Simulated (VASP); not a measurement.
Runs of VASP 6.6.1 on SnSe2. The structure is trigonal, space group R-3m (No. 166). Conventional cell: a = 3.825 Å, b = 3.825 Å, c = 19.005 Å, α = 90.00°, β = 90.00°, γ = 120.00°. Sn (site symmetry -3m) has 6 Se at 2.71 Å within 3.6 Å. Within 3.6 Å of Se (site symmetry 3m) lie 3 Sn at 2.71 Å. 

```tsv
level	potentials or basis	k mesh	cutoff (eV)	smearing	gap on the mesh (eV)	pressure (GPa)	largest force (eV/Å)
LDA	VASP PAW LDA potentials, release 64 (Sn_d, Se)	6 × 6 × 6	500	gaussian 0.01 eV	0.15	(b)	0.05
r2SCAN+rVV10	VASP PAW PBE potentials, release 64 (Sn_d, Se)	6 × 6 × 6	550	gaussian 0.01 eV	0.55	0.3	0.02
r2SCAN	VASP PAW PBE potentials, release 64 (Sn_d, Se)	6 × 6 × 6	550	methfessel-paxton 0.05 eV	0.58	1.0	0.02
PBE	VASP PAW PBE potentials, release 64 (Sn_d, Se)	4 × 4 × 4	500	gaussian 0.01 eV	0.41	3.3	0.21
LDA	VASP PAW LDA potentials, release 64 (Sn_d, Se)	4 × 4 × 4	500	gaussian 0.01 eV	(a)	-1.0	0.09
r2SCAN	VASP PAW PBE potentials, release 64 (Sn_d, Se)	6 × 6 × 6	550	methfessel-paxton 0.0809 eV	0.58	1.0	0.02
```

Alike in all rows: task single point; no spin polarisation; cell as given.

Question: Estimate the missing entries.

Answer: (a) 0.25; (b) -1.3.

Caveats: some runs use coarse meshes; semilocal functionals underestimate gaps, and a narrow one can read as zero; spin-orbit coupling is left out, which moves the levels of the heavy elements; the PAW data sets were made with another functional, which shifts forces and pressure a little (at least some runs).

A k mesh can miss the band edges, and the runs leave out spin-orbit coupling on Se, Sn.

Timing: 6 timed runs behind this (inputs of 3 atoms) needed 33 s to 14 min of wall time each (median 5 min), on one MPI rank of Intel Xeon (Emerald Rapids) or Intel Xeon 8481C. For example: PBE single point, 33 s; LDA single point (2 runs), 74 to 99 s each; r2SCAN single point (2 runs), 8.4 to 14 min each. Launch command: `mpirun -np 1 vasp_std > vasp.out`. The times give a sense of scale, and aren't a controlled comparison. The hosts were shared, so the times are rough.
